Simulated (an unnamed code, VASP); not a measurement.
# AgCl: VASP beside the unnamed code

The input INCAR:

```
SYSTEM = AgCl
ALGO = Normal
EDIFF = 1E-6
ENCUT = 630
GGA = PE
GGA_COMPAT = .False.
ISIF = 2
ISMEAR = -1
LASPH = .True.
LCHARG = .True.
LELF = .True.
LREAL = .False.
LVHAR = .True.
LWAVE = .False.
NBANDS = 20
NELM = 120
PREC = Accurate
SIGMA = 0.2
```

The input KPOINTS:

```
k-points
0
Gamma
  6 6 6
  0 0 0
```

POSCAR

```
AgCl
1.0
    0.0000000000      2.7731838142      2.7731838142
    2.7731838142      0.0000000000      2.7731838142
    2.7731838142      2.7731838142      0.0000000000
Ag Cl
1 1
Direct
    0.0000000000      0.0000000000      0.0000000000
    0.5000000000      0.5000000000      0.5000000000
```

Input for the unnamed code:

```yaml
crystal:
  lattice:
    - [0.0, 2.7731838142, 2.7731838142]
    - [2.7731838142, 0.0, 2.7731838142]
    - [2.7731838142, 2.7731838142, 0.0]
  atoms:
    - { symbol: Ag, position: [0.0, 0.0, 0.0] }
    - { symbol: Cl, position: [0.5, 0.5, 0.5] }
kpoints:
  mp_grid: { grid: [6, 6, 6] }
hamiltonian:
  xc: pbe
scf:
  occupations: { method: fermi_dirac, width: 0.2 }
  n_extra_bands: 4
output:
  forces: true
  stress: true
  eigenvalues: true
```

Alike in both runs: task single point; functional PBE; k mesh 6 × 6 × 6; occupations fermi-dirac, width 0.2 eV; no spin polarisation.

|  | VASP | unnamed code |
| --- | --- | --- |
| version | VASP 6.6.1 | unnamed code |
| potentials or method | VASP PAW PBE potentials, release 64 (Ag_sv_GW, Cl) | plane waves |
| plane-wave cutoff (eV) | 630 | 420 |
| valence electrons in the cell | 26 | 26 |

|  | VASP | unnamed code | unnamed code less VASP |
| --- | --- | --- | --- |
| pressure (GPa) | 1.5 | 1.6 | +0.15 |

How long it took:

- unnamed code: 0.87 s of wall time on 4 threads (processor not recorded), started by `dft run input.yaml --threads 4 --pin off --max-ram 3686MiB --backend cpu --events-out ev --progress --plain --runs-dir out`.

Each time is that of a single run on a host shared with other jobs, which can slow it. A time includes anything else that the run computed. The unnamed code was a development build. These times show the scale of the cost.
